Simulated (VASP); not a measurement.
Here is a VASP 6.6.1 calculation.

Contents of INCAR:

```
PREC = Accurate
ENCUT = 520
EDIFF = 1E-6
ISMEAR = -1
SIGMA = 0.05
LREAL = False
LASPH = True
NELM = 100
ALGO = Normal
ISIF = 2
LWAVE = False
LCHARG = False
GGA = PE
NBANDS = 20
```

The input KPOINTS:

```
Automatic mesh
0
Gamma
  20 20 20
```

POSCAR

```
V
1.0
   -1.9294115875      1.9294115875      1.1082857087
    1.9294115875     -1.9294115875      1.1082857087
    1.9294115875      1.9294115875     -1.1082857087
V
2
Direct
   -0.3750000000     -0.1250000000     -0.2500000000
    0.3750000000      0.1250000000      0.2500000000
```

Potentials or basis: VASP PAW PBE potentials, release 64 (V_sv).

The run is started by

```sh
$ cat potpaw_PBE.64/V_sv/POTCAR > POTCAR
$ mpirun -np 1 vasp_std > vasp.out
```

(1) Predict the pressure.

(2) Predict the band gap on the k mesh.

Results:

(1) 230.0 GPa.

(2) zero (bands 13 and 14 overlap by 2.50 eV).

Caveat: atoms lie so close that the PAW spheres overlap strongly, which falsifies energies and pressures; the stress differs along the axes, from 225 to 232 GPa.

Time and hardware: the PBE single point behind this (2 atoms in its input) took 1.8 min of wall time on one MPI rank of AMD EPYC 9R45 (Zen 5). The host was shared with other jobs.
